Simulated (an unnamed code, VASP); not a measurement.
## Ba2SO: VASP beside the unnamed code

```
O Ba S
1.0
     4.29302    0.00000    0.00000
     0.00000    4.29302    0.00000
     0.00000    0.00000    6.07753
O Ba S
1 2 1
Direct
  0.00000 0.00000 0.00000
  0.00000 0.00000 0.50000
  0.50000 0.50000 0.00000
  0.50000 0.50000 0.50000
```

Alike in both runs: task single point; functional PBE-based screened hybrid with a share of 0.4 of exact exchange and HFSCREEN = 0.3; k mesh 4 × 4 × 2; no spin polarisation.

|  | VASP | unnamed code |
| --- | --- | --- |
| version | VASP 6.6.1 | unnamed code |
| potentials or method | VASP PAW PBE potentials, release 64 (O, Ba_sv, S) | plane waves |
| plane-wave cutoff (eV) | 520 | 420 |
| occupations | gaussian, width 0.01 eV | fixed |
| valence electrons in the cell | 32 | 32 |

|  | VASP | unnamed code | unnamed code less VASP |
| --- | --- | --- | --- |
| gap on the k mesh at the Fermi level (eV) | 3.02 | 3.09 | +0.071 |
| pressure (GPa) | 0.3 | -0.5 | -0.76 |

VASP's potentials were made for PBE, not for PBE-based screened hybrid. The unnamed code's warnings: stress exchange threshold loose, stress scf threshold loose.

The k mesh is coarse, so the values compare programs but aren't converged. Spin-orbit coupling is off throughout.

Time and hardware:

|  | VASP | unnamed code |
| --- | --- | --- |
| wall time | not given | 29 s |
| run on | 1 core | 4 threads |
| processor | Intel Xeon Platinum 8488C (Sapphire Rapids) | Arm Neoverse N1 |
| launch command | `mpirun -np 1 vasp_std > vasp.out` | `dft run input.yaml --threads 4 --pin off --max-ram 3686MiB --backend cpu --events-out ev --progress --plain --runs-dir out` |

Each run was timed once on a host shared with other jobs, which can slow it. A run may also have computed things that aren't shown. The unnamed code was a development build.
